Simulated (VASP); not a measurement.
# Re (Fm-3m) in VASP: relaxation of cell and atoms with PBEsol

Aim: the relaxation of cell and atoms of Re with PBEsol.

Everything below comes from runs of VASP 6.6.1. Logs are shortened: lines on timing, memory, paths and dates and some standing lists are left out, and cuts for length are marked.

## (1) The cell of the first run

Symmetry: Fm-3m, No. 225, cubic system. Conventional cell: a = 3.890 Å, b = 3.890 Å, c = 3.890 Å, α = 90.00°, β = 90.00°, γ = 90.00°. Re (site symmetry m-3m) has 12 Re at 2.75 Å within 3.6 Å.

This isn't the form of Re at room conditions, which is hcp.

## (2) Relaxation of cell and atoms, PBEsol

Input file INCAR:

```
SYSTEM = Re
ALGO = Normal
EDIFF = 1E-7
EDIFFG = -0.02
ENCUT = 600
GGA = PS
GGA_COMPAT = .False.
IBRION = 2
ISIF = 3
ISMEAR = -1
LASPH = .True.
LCHARG = .False.
LREAL = .False.
LWAVE = .False.
NELM = 120
NELMIN = 4
NSW = 80
PREC = Accurate
SIGMA = 0.05
```

Input file KPOINTS:

```
k-points
0
Gamma
  7 7 7
  0 0 0
```

Input file POSCAR:

```
Re
1.0
    3.8900000000      0.0000000000      0.0000000000
    0.0000000000      3.8900000000      0.0000000000
    0.0000000000      0.0000000000      3.8900000000
Re
4
Direct
    0.0000000000      0.0000000000      0.0000000000
    0.0000000000      0.5000000000      0.5000000000
    0.5000000000      0.0000000000      0.5000000000
    0.5000000000      0.5000000000      0.0000000000
```

Potentials or basis: VASP PAW PBE potentials, release 64 (Re).

The run is started by

```
> cat potpaw_PBE.64/Re/POTCAR > POTCAR
> mpirun -np 1 vasp_std > vasp.out
```

OUTCAR:

```text
SYSTEM = Re
   EDIFF = 1E-7
   EDIFFG = -0.02
   ENCUT = 600
   GGA = PS
   IBRION = 2
   ISIF = 3
   ISMEAR = -1
   LASPH = .True.
   LREAL = .False.
   NELM = 120
   NELMIN = 4
   NSW = 80
   PREC = Accurate

 ion  position               nearest neighbor table
   1  0.000  0.000  0.000-   2 2.75   3 2.75   4 2.75   2 2.75   3 2.75   2 2.75   4 2.75   2 2.75
                             3 2.75   4 2.75   3 2.75   4 2.75
   2  0.000  0.500  0.500-   1 2.75   3 2.75   4 2.75   1 2.75   4 2.75   1 2.75   3 2.75   1 2.75
                             3 2.75   4 2.75   4 2.75   3 2.75
   3  0.500  0.000  0.500-   1 2.75   2 2.75   4 2.75   1 2.75   4 2.75   2 2.75   4 2.75   4 2.75
                             1 2.75   2 2.75   1 2.75   2 2.75
   4  0.500  0.500  0.000-   1 2.75   2 2.75   3 2.75   2 2.75   3 2.75   1 2.75   3 2.75   3 2.75
                             1 2.75   2 2.75   2 2.75   1 2.75

  LATTYP: Found a simple cubic cell.
 ALAT       =     3.8900000000

  Lattice vectors:

 A1 = (   3.8900000000,   0.0000000000,   0.0000000000)
 A2 = (   0.0000000000,   3.8900000000,   0.0000000000)
 A3 = (   0.0000000000,   0.0000000000,   3.8900000000)

Analysis of symmetry for initial positions (statically):
=====================================================================
 Subroutine PRICEL returns following result:

  LATTYP: Found a face centered cubic cell.
 ALAT       =     3.8900000000

  Lattice vectors:

 A1 = (   1.9450000000,  -1.9450000000,   0.0000000000)
 A2 = (   1.9450000000,   0.0000000000,   1.9450000000)
 A3 = (   0.0000000000,  -1.9450000000,   1.9450000000)

   4 primitive cells build up your supercell.

 Routine SETGRP: Setting up the symmetry group for a
 simple cubic supercell.

 Subroutine GETGRP returns: Found 48 space group operations
 (whereof 48 operations were pure point group operations)
 out of a pool of 48 trial point group operations.

The static configuration has the point symmetry O_h .

Analysis of symmetry for dynamics (positions and initial velocities):
=====================================================================
 Subroutine PRICEL returns following result:

  LATTYP: Found a face centered cubic cell.
 ALAT       =     3.8900000000

  Lattice vectors:

 A1 = (   1.9450000000,  -1.9450000000,   0.0000000000)
 A2 = (   1.9450000000,   0.0000000000,   1.9450000000)
 A3 = (   0.0000000000,  -1.9450000000,   1.9450000000)

   4 primitive cells build up your supercell.

 Routine SETGRP: Setting up the symmetry group for a
 simple cubic supercell.

 Subroutine GETGRP returns: Found 48 space group operations
 (whereof 48 operations were pure point group operations)
 out of a pool of 48 trial point group operations.

The dynamic configuration has the point symmetry O_h .

 Subroutine INISYM returns: Found 48 space group operations
 (whereof 48 operations are pure point group operations),
 and found     4 'primitive' translations

----------------------------------------------------------------------------------------

                                     Primitive cell

  volume of cell :      14.7160

  direct lattice vectors                    reciprocal lattice vectors
     1.945000000 -1.945000000  0.000000000     0.257069409 -0.257069409 -0.257069409
     1.945000000  0.000000000  1.945000000     0.257069409  0.257069409  0.257069409
     0.000000000 -1.945000000  1.945000000    -0.257069409 -0.257069409  0.257069409

  length of vectors
     2.750645379  2.750645379  2.750645379     0.445257277  0.445257277  0.445257277

  position of ions in fractional coordinates (direct lattice)
     0.000000000  0.000000000  0.000000000

  ion indices of the primitive-cell ions
   primitive index   ion index
                 1           1

----------------------------------------------------------------------------------------

 KPOINTS: k-points

Automatic generation of k-mesh.
 Grid dimensions read from file:
 generate k-points for:    7    7    7

 Generating k-lattice:

  Cartesian coordinates                     Fractional coordinates (reciprocal lattice)
     0.036724201  0.000000000  0.000000000     0.142857143  0.000000000  0.000000000
     0.000000000  0.036724201  0.000000000     0.000000000  0.142857143  0.000000000
     0.000000000  0.000000000  0.036724201     0.000000000  0.000000000  0.142857143

  Length of vectors
     0.036724201  0.036724201  0.036724201

  Shift w.r.t. Gamma in fractional coordinates (k-lattice)
     0.000000000  0.000000000  0.000000000

 Subroutine IBZKPT returns following result:
 ===========================================

 Found     20 irreducible k-points:

 Following reciprocal coordinates:
            Coordinates               Weight
  0.000000  0.000000  0.000000      1.000000
  0.142857  0.000000  0.000000      6.000000
  0.285714  0.000000  0.000000      6.000000
  0.428571  0.000000  0.000000      6.000000
  0.142857  0.142857  0.000000     12.000000
  0.285714  0.142857  0.000000     24.000000
[... 12 lines left out ...]
  0.428571  0.428571  0.285714     24.000000
  0.428571  0.428571  0.428571      8.000000
   k-points           NKPTS =     20   k-points in BZ     NKDIM =     20   number of bands    NBANDS=     18
   number of dos      NEDOS =    301   number of ions     NIONS =      4
   total plane-waves  NPLWV =  32768
   dimension x,y,z NGX =    32 NGY =   32 NGZ =   32
   dimension x,y,z NGXF=    64 NGYF=   64 NGZF=   64
   ions per type =               4
   NGX,Y,Z   is equivalent  to a cutoff of  13.68, 13.68, 13.68 a.u.
   NGXF,Y,Z  is equivalent  to a cutoff of  27.35, 27.35, 27.35 a.u.
 SYSTEM =  Re
   PREC   = accura    normal or accurate (medium, high low for compatibility)
   ISTART =      0    job   : 0-new  1-cont  2-samecut
   ICHARG =      2    charge: 1-file 2-atom 10-const
   ISPIN  =      1    spin polarized calculation?
   LNONCOLLINEAR =      F non collinear calculations
   LSORBIT =      F    spin-orbit coupling
   LASPH  =      T    aspherical Exc in radial PAW
   ENCUT  =  600.0 eV  44.10 Ry    6.64 a.u.   7.77  7.77  7.77*2*pi/ulx,y,z
   NELM   =    120;   NELMIN=  4; NELMDL= -5     # of ELM steps
   EDIFF  = 0.1E-06   stopping-criterion for ELM
   LREAL  =      F    real-space projection
   EDIFFG = -.2E-01   stopping-criterion for IOM
   NSW    =     80    number of steps for IOM
   IBRION =      2    ionic relax: 0-MD 1-quasi-New 2-CG
   NFREE  =      1    steps in history (QN), initial steepest desc. (CG)
   ISIF   =      3    stress and relaxation
   ISYM   =      2    0-nonsym 1-usesym 2-fastsym
   POTIM  = 0.5000    time-step for ionic-motion
   TEBEG  =    0.0;   TEEND  =   0.0 temperature during run
   PSTRESS=    0.0 pullay stress
   NELECT =      28.0000    total number of electrons
   NUPDOWN=      -1.0000    fix difference up-down
   EMIN   =  10.00;   EMAX   =-10.00  energy-range for DOS
   EFERMI =   0.00;   METHOD = LEGACY
   ISMEAR =    -1;   SIGMA  =   0.05  broadening in eV -4-tet -1-fermi 0-gaus
   EFERMI_NEDOS =   21; number of points for ismear=-14 and -15
   IALGO  =     38    algorithm
   IMIX   =      4    mixing-type and parameters
     AMIX     =   0.40;   BMIX     =  1.00
     AMIX_MAG =   1.60;   BMIX_MAG =  1.00
  volume/ion in A,a.u.               =      14.72        99.31
  Fermi-wavevector in a.u.,A,eV,Ry     =   1.277942  2.414961 22.220171  1.633136
  Thomas-Fermi vector in A             =   2.410513
   LORBIT       =      0    0 simple, 1 ext, 2 COOP (PROOUT), +10 PAW based schemes
   GGA     = PS    functional components
   LHFCALC =     F    Hartree Fock is set to
   AEXX    =    0.0000 exact exchange contribution
   IVDW    =     0    specifies the selected vdW correction
   LEPSILON=     F    determine dielectric tensor
   LRPA    =     F    only Hartree local field effects (RPA)
 conjugate gradient relaxation of ions
 non-spin polarized calculation
  energy-cutoff  :      600.00
  volume of cell :       58.86
 maximum number of plane-waves:      1978
 NGX is ok and might be reduce to    32

--------------------------------------- Ionic step        1  -------------------------------------------

 number of electron      27.9999998 magnetization

 Free energy of the ion-electron system (eV)
  ---------------------------------------------------
  ext. energy  EPLUGINS =         0.00000000
  ---------------------------------------------------
  free energy    TOTEN  =       -53.20215642 eV

  energy without entropy =      -53.15923791  energy(sigma->0) =      -53.18069716

------------------------ aborting loop because EDIFF is reached ----------------------------------------

  FORCE on cell =-STRESS in cart. coord.  units (eV):
  Direction    XX          YY          ZZ          XY          YZ          ZX
  --------------------------------------------------------------------------------------
  -------------------------------------------------------------------------------------
  Total       -1.0263337     -1.0263337     -1.0263337      0.0000000      0.0000000     -0.0000000
  in kB      -27.9351091    -27.9351091    -27.9351091      0.0000000      0.0000000     -0.0000000
  external PRESSURE =     -27.9351091 kB  Pullay stress =       0.0000000 kB
[... 61 lines left out ...]
  energy  without entropy=      -53.0967540839  energy(sigma->0) =      -53.11759946

--------------------------------------- Ionic step        3  -------------------------------------------

 number of electron      27.9999997 magnetization

 Free energy of the ion-electron system (eV)
  ---------------------------------------------------
  ext. energy  EPLUGINS =         0.00000000
  ---------------------------------------------------
  free energy    TOTEN  =       -53.20587141 eV

  energy without entropy =      -53.16301221  energy(sigma->0) =      -53.18444181

 E-fermi :   8.0432     XC(G=0): -13.8580

 val. band max:        8.0165401852   @ k =   0.1429   0.1429   0.1429
 cond. band min:       8.0763699733   @ k =   0.2857   0.2857   0.0000
 fundamental gap:      0.0598297881
 Fermi energy:         8.0432387960

 k-point     1 :       0.0000    0.0000    0.0000
  band No.  band energies     occupation
      1      -2.1402      2.00000
      2       1.1591      2.00000
      3       1.1591      2.00000
      4       1.1591      2.00000
      5       2.0465      2.00000
      6       2.0465      2.00000
[... 10 lines left out ...]
     17      11.8995      0.00000
     18      11.8995      0.00000
[... 428 lines left out ...]
  FREE ENERGIE OF THE ION-ELECTRON SYSTEM (eV)
  ---------------------------------------------------
  free  energy   TOTEN  =       -53.2058714133 eV

  energy  without entropy=      -53.1630122114  energy(sigma->0) =      -53.18444181

 reached required accuracy - stopping structural energy minimisation
```

Wall time 2 min (1 thread of Intel Xeon (Emerald Rapids), shared host); peak memory 0.19 GiB.

Results:

| Item | Value |
| --- | --- |
| Free energy | -53.2059 eV |
| Relaxed volume | 14.61 Å³/atom |
| Relaxed cell | a = 3.881 Å, b = 3.881 Å, c = 3.881 Å, α = 90.00°, β = 90.00°, γ = 90.00° |
| Space group after relaxing (to 0.1 Å) | Fm-3m (No. 225) |
| Energy gained by relaxing | 0.9 meV/atom |
| Ionic steps | 3 |
| Pressure after relaxing | 0.0 GPa |
| Band gap on the k mesh | zero (bands 14 and 15 overlap by 4.17 eV) |

The path:
```csv
step,energy change (eV),largest force (eV/Å),pressure (GPa),volume (Å³)
1,0.0000,0.0000,-2.79,58.86
2,0.0637,0.0000,12.78,56.70
3,-0.0037,0.0000,-0.03,58.45
```

Final structure:
```xyz
4
Lattice="3.8808 0.0000 0.0000 0.0000 3.8808 0.0000 0.0000 0.0000 3.8808" Properties=species:S:1:pos:R:3 pbc="T T T"
Re    0.0000    0.0000    0.0000
Re    0.0000    1.9404    1.9404
Re    1.9404    0.0000    1.9404
Re    1.9404    1.9404    0.0000
```

Caveat: the PAW data sets were made with another functional, which shifts forces and pressure a little; spin-orbit coupling is left out, which moves the levels of the heavy elements.

The gap in the log of VASP goes by the Fermi energy; the results here count the filled bands.